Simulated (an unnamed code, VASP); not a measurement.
**Two plane-wave programs on Lu3Si**

INCAR

```
  PREC = Accurate
  ENCUT = 520
  EDIFF = 1E-7
  ISMEAR = -1
  SIGMA = 0.1
  LREAL = F
  LASPH = T
  NELM = 80
  ALGO = Normal
  ISIF = 2
  LWAVE = F
  LCHARG = F
  GGA = PS
  NBANDS = 48
```

The input KPOINTS:

```
Automatic mesh
0
Gamma
  5 5 5
```

The input POSCAR:

```
Lu3Si
1.0
    4.5414190000      0.0000000000      0.0000000000
    0.0000000000      4.5414190000      0.0000000000
    0.0000000000      0.0000000000      4.5414190000
Lu Si
3 1
Direct
    0.0000000000      0.5000000000      0.5000000000
    0.5000000000      0.0000000000      0.5000000000
    0.5000000000      0.5000000000      0.0000000000
    0.0000000000      0.0000000000     -0.0220195494
```

Input for the unnamed code:

```yaml
crystal:
  lattice:
    - [4.541419, 0.0, 0.0]
    - [0.0, 4.541419, 0.0]
    - [0.0, 0.0, 4.541419]
  atoms:
    - { symbol: Lu, position: [0.0, 0.5, 0.5] }
    - { symbol: Lu, position: [0.5, 0.0, 0.5] }
    - { symbol: Lu, position: [0.5, 0.5, 0.0] }
    - { symbol: Si, position: [0.0, 0.0, -0.022019549396345064] }
basis:
  ecutwfc: 420.0
kpoints:
  mp_grid:
    grid: [5, 5, 5]
hamiltonian:
  xc: pbesol
scf:
  occupations:
    method: fermi_dirac
output:
  forces: true
```

Alike in both runs: task single point; functional PBEsol; k mesh 5 × 5 × 5; no spin polarisation.

```csv
,VASP,unnamed code
version,VASP 6.6.1,unnamed code
potentials or method,"VASP PAW PBE potentials, release 64 (Lu, Si), cutoff 520 eV","plane waves, PAW"
occupations,"fermi-dirac, width 0.1 eV",fermi-dirac
valence electrons in the cell,79,79
```

The unnamed code gave:

| Property | Result |
| --- | --- |
| rms of the force components (eV/Å) | 0.084 |

Problem. What did VASP give for the same quantities?

Solution. rms of the force components (eV/Å): 0.085.

VASP's potentials were made for PBE, not for PBEsol. Atom by atom the forces differ by 0.002 eV/Å (rms over components).

Spin-orbit coupling is off throughout.

Run times:

|  | unnamed code | VASP |
| --- | --- | --- |
| wall time | 7.9 s | not given |
| run on | 1 thread | 1 core |
| processor | Arm Neoverse V2 | AMD EPYC 7571 |
| launch command | not recorded | `mpirun -np 1 vasp_std > vasp.out` |

Each run was timed once on a shared host, so it is rough. A time includes anything else that the run computed. The unnamed code was a development build.
